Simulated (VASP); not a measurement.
# Zn6InO8 (a cell with a defect) in VASP: single point with PBE

Aim: the single point of Zn6InO8 (a cell with a defect) with PBE.

Program: VASP 6.6.1. These are calculated values, not measurements. Logs are shortened: lines on timing, memory, paths and dates and some standing lists are left out, and cuts for length are marked.

## (1) The cell of the first run

The cell holds a defect, 15 atoms: a = 5.518 Å, b = 5.518 Å, c = 6.518 Å, α = 90.00°, β = 90.00°, γ = 90.00°.

## (2) Single point, PBE, collinear spin

The input, INCAR:

```
SYSTEM = Zn6InO8
ALGO = Normal
EDIFF = 1E-6
ENCUT = 520
GGA = PE
ISIF = 2
ISMEAR = 0
ISPIN = 2
LASPH = .True.
LCHARG = .False.
LORBIT = 11
LREAL = Auto
LWAVE = .False.
MAGMOM = 0 0 0 0 0 0 0 0 0 0 0 0 0 0 1
NBANDS = 84
NELECT = 135.0
NELM = 150
PREC = Accurate
SIGMA = 0.05
```

The input, KPOINTS:

```
k-points
0
Gamma
  3 3 2
  0 0 0
```

The input, POSCAR:

```
Zn6InO8
1.0
    5.5175700000      0.0000000000      0.0000000000
    0.0000000000      5.5175700000      0.0000000000
    0.0000000000      0.0000000000      6.5175580000
Zn O In
6 8 1
Direct
    0.1520746468      0.2025906421      0.2463572474
    0.8759159502      0.7778315250      0.2528578494
    0.6440909968      0.2936225643      0.0004190031
    0.3605669800      0.7242537528      0.0005545321
    0.1521859377      0.2025362768      0.7544907056
    0.8763886189      0.7772396683      0.7483914558
    0.7860375523      0.1470807148      0.2418426241
    0.2161271032      0.8565767707      0.2408009087
    0.7190431900      0.6515376209      0.0005517361
    0.2890154838      0.3588146209      0.0004165436
    0.7861064172      0.1470142690      0.7590285655
    0.2163561377      0.8566188986      0.7602263836
    0.7318702122      0.6649927819      0.5005867833
    0.2386349956      0.3567350859      0.5004642616
    0.6151466776      0.3081171079      0.5004728001
```

Potentials or basis: VASP PAW PBE potentials, release 64 (Zn, O, In_d).

Started as:

```
> cat potpaw_PBE.64/Zn/POTCAR potpaw_PBE.64/O/POTCAR potpaw_PBE.64/In_d/POTCAR > POTCAR
> mpirun -np 1 vasp_std > vasp.out
```

OUTCAR:

```text
SYSTEM = Zn6InO8
   EDIFF = 1E-6
   ENCUT = 520
   GGA = PE
   ISIF = 2
   ISMEAR = 0
   ISPIN = 2
   LASPH = .True.
   LORBIT = 11
   LREAL = Auto
   NELECT = 135.0
   NELM = 150
   PREC = Accurate

 ion  position               nearest neighbor table
   1  0.152  0.203  0.246-  14 1.92   8 1.94  10 1.97   7 2.04   2 2.80  15 3.10  15 3.44
   2  0.876  0.778  0.253-  13 1.90   8 1.93   9 1.98   7 2.10   1 2.80  15 3.38
   3  0.644  0.294  0.000-   7 1.93  11 1.93  10 1.99   9 2.02   4 2.84  15 3.26  15 3.26
   4  0.361  0.724  0.001-  12 1.90   8 1.90   9 2.02  10 2.05   3 2.84
   5  0.152  0.203  0.754-  14 1.92  12 1.94  10 1.97  11 2.04   6 2.80  15 3.10  15 3.44
   6  0.876  0.777  0.748-  13 1.90  12 1.93   9 1.98  11 2.10   5 2.80  15 3.37
   7  0.786  0.147  0.242-   3 1.93   1 2.04   2 2.10  15 2.13
   8  0.216  0.857  0.241-   4 1.90   2 1.93   1 1.94
   9  0.719  0.652  0.001-   6 1.98   2 1.98   3 2.02   4 2.02
  10  0.289  0.359  0.000-   5 1.97   1 1.97   3 1.99   4 2.05
  11  0.786  0.147  0.759-   3 1.93   5 2.04   6 2.10  15 2.13
  12  0.216  0.857  0.760-   4 1.90   6 1.93   5 1.94
  13  0.732  0.665  0.501-   2 1.90   6 1.90  15 2.07
  14  0.239  0.357  0.500-   5 1.92   1 1.92  15 2.09
  15  0.615  0.308  0.500-  13 2.07  14 2.09  11 2.13   7 2.13   5 3.10   1 3.10   3 3.26   3 3.26
                             6 3.37   2 3.38   1 3.44   5 3.44

  LATTYP: Found a simple tetragonal cell.
 ALAT       =     5.5175700000
 C/A-ratio  =     1.1812370301

  Lattice vectors:

 A1 = (   5.5175700000,   0.0000000000,   0.0000000000)
 A2 = (   0.0000000000,   5.5175700000,   0.0000000000)
 A3 = (   0.0000000000,   0.0000000000,   6.5175580000)

Analysis of symmetry for initial positions (statically):
=====================================================================
 Subroutine PRICEL returns:
 Original cell was already a primitive cell.

 Routine SETGRP: Setting up the symmetry group for a
 simple tetragonal supercell.

 Subroutine GETGRP returns: Found  1 space group operations
 (whereof  1 operations were pure point group operations)
 out of a pool of 16 trial point group operations.

The static configuration has the point symmetry C_1 .

Analysis of symmetry for dynamics (positions and initial velocities):
=====================================================================
 Subroutine PRICEL returns:
 Original cell was already a primitive cell.

 Routine SETGRP: Setting up the symmetry group for a
 simple tetragonal supercell.

 Subroutine GETGRP returns: Found  1 space group operations
 (whereof  1 operations were pure point group operations)
 out of a pool of 16 trial point group operations.

The dynamic configuration has the point symmetry C_1 .

Analysis of structural, dynamic, and magnetic symmetry:
=====================================================================
 Subroutine PRICEL returns:
 Original cell was already a primitive cell.

 Routine SETGRP: Setting up the symmetry group for a
 simple tetragonal supercell.

 Subroutine GETGRP returns: Found  1 space group operations
 (whereof  1 operations were pure point group operations)
 out of a pool of 16 trial point group operations.

The overall configuration has the point symmetry C_1 .

 Subroutine INISYM returns: Found  1 space group operations
 (whereof  1 operations are pure point group operations),
 and found     1 'primitive' translations

----------------------------------------------------------------------------------------

                                     Primitive cell

  volume of cell :     198.4178

  direct lattice vectors                    reciprocal lattice vectors
     5.517570000  0.000000000  0.000000000     0.181239205  0.000000000  0.000000000
     0.000000000  5.517570000  0.000000000     0.000000000  0.181239205  0.000000000
     0.000000000  0.000000000  6.517558000     0.000000000  0.000000000  0.153431699

  length of vectors
     5.517570000  5.517570000  6.517558000     0.181239205  0.181239205  0.153431699

  position of ions in fractional coordinates (direct lattice)
     0.152074647  0.202590642  0.246357247
     0.875915950  0.777831525  0.252857849
     0.644090997  0.293622564  0.000419003
     0.360566980  0.724253753  0.000554532
     0.152185938  0.202536277  0.754490706
     0.876388619  0.777239668  0.748391456
     0.786037552  0.147080715  0.241842624
     0.216127103  0.856576771  0.240800909
     0.719043190  0.651537621  0.000551736
     0.289015484  0.358814621  0.000416544
     0.786106417  0.147014269  0.759028566
     0.216356138  0.856618899  0.760226384
     0.731870212  0.664992782  0.500586783
     0.238634996  0.356735086  0.500464262
     0.615146678  0.308117108  0.500472800

  ion indices of the primitive-cell ions
   primitive index   ion index
                 1           1
                 2           2
                 3           3
                 4           4
                 5           5
                 6           6
                 7           7
                 8           8
[... 55 lines left out ...]
   PREC   = accura    normal or accurate (medium, high low for compatibility)
   ISTART =      0    job   : 0-new  1-cont  2-samecut
   ICHARG =      2    charge: 1-file 2-atom 10-const
   ISPIN  =      2    spin polarized calculation?
   LNONCOLLINEAR =      F non collinear calculations
   LSORBIT =      F    spin-orbit coupling
   LASPH  =      T    aspherical Exc in radial PAW
   ENCUT  =  520.0 eV  38.22 Ry    6.18 a.u.  10.26 10.26 12.12*2*pi/ulx,y,z
   NELM   =    150;   NELMIN=  2; NELMDL= -5     # of ELM steps
   EDIFF  = 0.1E-05   stopping-criterion for ELM
   LREAL  =      T    real-space projection
   EDIFFG = 0.1E-04   stopping-criterion for IOM
   NSW    =      0    number of steps for IOM
   IBRION =     -1    ionic relax: 0-MD 1-quasi-New 2-CG
   NFREE  =      0    steps in history (QN), initial steepest desc. (CG)
   ISIF   =      2    stress and relaxation
   ISYM   =      2    0-nonsym 1-usesym 2-fastsym
   POTIM  = 0.5000    time-step for ionic-motion
   TEBEG  =    0.0;   TEEND  =   0.0 temperature during run
   PSTRESS=    0.0 pullay stress
   NELECT =     135.0000    total number of electrons
   NUPDOWN=      -1.0000    fix difference up-down
   EMIN   =  10.00;   EMAX   =-10.00  energy-range for DOS
   EFERMI =   0.00;   METHOD = LEGACY
   ISMEAR =     0;   SIGMA  =   0.05  broadening in eV -4-tet -1-fermi 0-gaus
   EFERMI_NEDOS =   21; number of points for ismear=-14 and -15
   IALGO  =     38    algorithm
   IMIX   =      4    mixing-type and parameters
     AMIX     =   0.40;   BMIX     =  1.00
     AMIX_MAG =   1.60;   BMIX_MAG =  1.00
  volume/ion in A,a.u.               =      13.23        89.27
  Fermi-wavevector in a.u.,A,eV,Ry     =   1.439879  2.720976 28.208285  2.073250
  Thomas-Fermi vector in A             =   2.558685
   LORBIT       =     11    0 simple, 1 ext, 2 COOP (PROOUT), +10 PAW based schemes
   GGA     = PE    functional components
   LHFCALC =     F    Hartree Fock is set to
   AEXX    =    0.0000 exact exchange contribution
   IVDW    =     0    specifies the selected vdW correction
   LEPSILON=     F    determine dielectric tensor
   LRPA    =     F    only Hartree local field effects (RPA)
 spin polarized calculation
 Gauss-broadening in eV      SIGMA  =   0.05
  energy-cutoff  :      520.00
  volume of cell :      198.42
 maximum number of plane-waves:      5384
 NGX is ok and might be reduce to    42

 number of electron     134.9999983 magnetization      -0.0021912

 number of electron     134.9999983 magnetization       0.0000809

 Free energy of the ion-electron system (eV)
  ---------------------------------------------------
  ext. energy  EPLUGINS =         0.00000000
  ---------------------------------------------------
  free energy    TOTEN  =       -62.33434859 eV

  energy without entropy =      -62.33068336  energy(sigma->0) =      -62.33251597

 E-fermi :   4.0051     XC(G=0): -10.5263

 val. band max:        4.0025214173   @ k =   0.3333   0.3333   0.0000
 cond. band min:       4.1145668186   @ k =   0.0000   0.0000   0.5000
 fundamental gap:      0.1120454013
 Fermi energy:         4.0050827424

 spin component 1

 k-point     1 :       0.0000    0.0000    0.0000
  band No.  band energies     occupation
      1     -16.7543      1.00000
      2     -16.3402      1.00000
      3     -16.2011      1.00000
      4     -16.0564      1.00000
      5     -15.8509      1.00000
      6     -15.7533      1.00000
[... 809 lines left out ...]
     78       9.9385      0.00000
     79      10.1025      0.00000
 Fermi energy:         4.0050827424

 spin component 2

 k-point     1 :       0.0000    0.0000    0.0000
  band No.  band energies     occupation
      1     -16.7542      1.00000
      2     -16.3402      1.00000
      3     -16.2011      1.00000
      4     -16.0564      1.00000
      5     -15.8509      1.00000
      6     -15.7532      1.00000
[... 809 lines left out ...]
     78       9.9385      0.00000
     79      10.1025      0.00000
 [bands above 79 left out]

------------------------ aborting loop because EDIFF is reached ----------------------------------------

  FORCE on cell =-STRESS in cart. coord.  units (eV):
  Direction    XX          YY          ZZ          XY          YZ          ZX
  --------------------------------------------------------------------------------------
  -------------------------------------------------------------------------------------
  Total       23.0094854     23.7601690     25.4596948      0.9736184     -0.0113946     -0.0007890
  in kB      185.7962226    191.8578175    205.5810913      7.8617409     -0.0920087     -0.0063706
  external PRESSURE =     194.4117105 kB  Pullay stress =       0.0000000 kB

 VOLUME and BASIS-vectors are now :
 -----------------------------------------------------------------------------
  energy-cutoff  :      520.00
  volume of cell :      198.42
      direct lattice vectors                 reciprocal lattice vectors
     5.517570000  0.000000000  0.000000000     0.181239205  0.000000000  0.000000000
     0.000000000  5.517570000  0.000000000     0.000000000  0.181239205  0.000000000
     0.000000000  0.000000000  6.517558000     0.000000000  0.000000000  0.153431699

 POSITION                                       TOTAL-FORCE (eV/Angst)
 -----------------------------------------------------------------------------------
      0.83908      1.11781      1.60565        -0.013491      0.014641     -0.013594
      4.83293      4.29174      1.64802        -0.003656     -0.030224     -0.030838
      3.55382      1.62008      0.00273        -0.009515     -0.011238     -0.002733
      1.98945      3.99612      0.00361         0.015707     -0.007849      0.001847
      0.83970      1.11751      4.91744        -0.021891      0.012805      0.016775
      4.83554      4.28847      4.87768        -0.009560     -0.016381      0.023571
      4.33702      0.81153      1.57622         0.001191      0.002367      0.029035
      1.19250      4.72622      1.56943         0.068977     -0.015099      0.055580
      3.96737      3.59490      0.00360        -0.002825      0.010050      0.002340
      1.59466      1.97978      0.00271        -0.027598      0.015200      0.003518
      4.33740      0.81116      4.94701         0.003825     -0.003437     -0.027117
      1.19376      4.72645      4.95482         0.070568     -0.020033     -0.056827
      4.03815      3.66914      3.26260        -0.051731     -0.007624      0.003765
      1.31669      1.96831      3.26180        -0.027116      0.086174     -0.006356
      3.39411      1.70006      3.26186         0.007115     -0.029351      0.001032
 -----------------------------------------------------------------------------------
    total drift:                                0.013606      0.001904     -0.003560

  FREE ENERGIE OF THE ION-ELECTRON SYSTEM (eV)
  ---------------------------------------------------
  free  energy   TOTEN  =       -62.3343485868 eV

  energy  without entropy=      -62.3306833618  energy(sigma->0) =      -62.33251597

 total charge

# of ion       s       p       d       tot
------------------------------------------
    1        0.505   0.531   9.913  10.949
    2        0.501   0.510   9.909  10.920
    3        0.505   0.525   9.912  10.942
    4        0.500   0.528   9.917  10.945
    5        0.505   0.532   9.913  10.950
    6        0.501   0.510   9.909  10.920
    7        1.577   3.454   0.000   5.031
    8        1.562   3.461   0.000   5.023
    9        1.562   3.468   0.000   5.030
   10        1.565   3.466   0.000   5.032
   11        1.577   3.454   0.000   5.030
   12        1.562   3.461   0.000   5.023
   13        1.565   3.474   0.000   5.039
   14        1.579   3.435   0.000   5.014
   15        0.805   0.686  10.025  11.516
--------------------------------------------------
tot         16.368  31.497  69.498 117.363

 magnetization (x)

# of ion       s       p       d       tot
------------------------------------------
    1        0.000   0.000  -0.000   0.000
    2        0.000   0.000  -0.000   0.000
    3        0.000   0.000  -0.000   0.000
    4        0.000   0.000  -0.000   0.000
    5        0.000   0.000  -0.000   0.000
    6        0.000   0.000  -0.000   0.000
    7       -0.000   0.000   0.000   0.000
    8       -0.000  -0.000   0.000  -0.000
    9       -0.000  -0.000   0.000  -0.000
   10       -0.000  -0.000   0.000  -0.000
   11       -0.000   0.000   0.000   0.000
   12       -0.000  -0.000   0.000  -0.000
   13       -0.000   0.000   0.000   0.000
   14       -0.000   0.000   0.000   0.000
   15        0.000   0.000  -0.000   0.000
--------------------------------------------------
tot          0.000   0.000  -0.000   0.000
```

Wall time 13 min (1 thread of Intel Xeon 8481C, shared host); peak memory 0.46 GiB.

What came out:

```yaml
Free_energy: -62.3343 eV
Largest_force: 0.093 eV/Å
Net_moment: 0.00 μB per cell
Valence_electrons_inside_the_program's_atomic_spheres: Zn 10.95, 10.92, 10.94 (each value once); O 5.03, 5.02, 5.04, 5.01 (each value once); In 11.52
```

Forces on the atoms (eV/Å):
```
Zn  -0.013  0.015 -0.014
Zn  -0.004 -0.030 -0.031
Zn  -0.010 -0.011 -0.003
Zn   0.016 -0.008  0.002
Zn  -0.022  0.013  0.017
Zn  -0.010 -0.016  0.024
O    0.001  0.002  0.029
O    0.069 -0.015  0.056
O   -0.003  0.010  0.002
O   -0.028  0.015  0.004
O    0.004 -0.003 -0.027
O    0.071 -0.020 -0.057
O   -0.052 -0.008  0.004
O   -0.027  0.086 -0.006
In   0.007 -0.029  0.001
```

Caveat: the k points lie up to 0.48 Å⁻¹ apart; the cell carries a net charge on a neutralising background, which shifts energy and pressure; the cell is charged against a uniform background, so pressure and absolute levels hang on convention; spin-orbit coupling is left out, which moves the levels of the heavy elements.
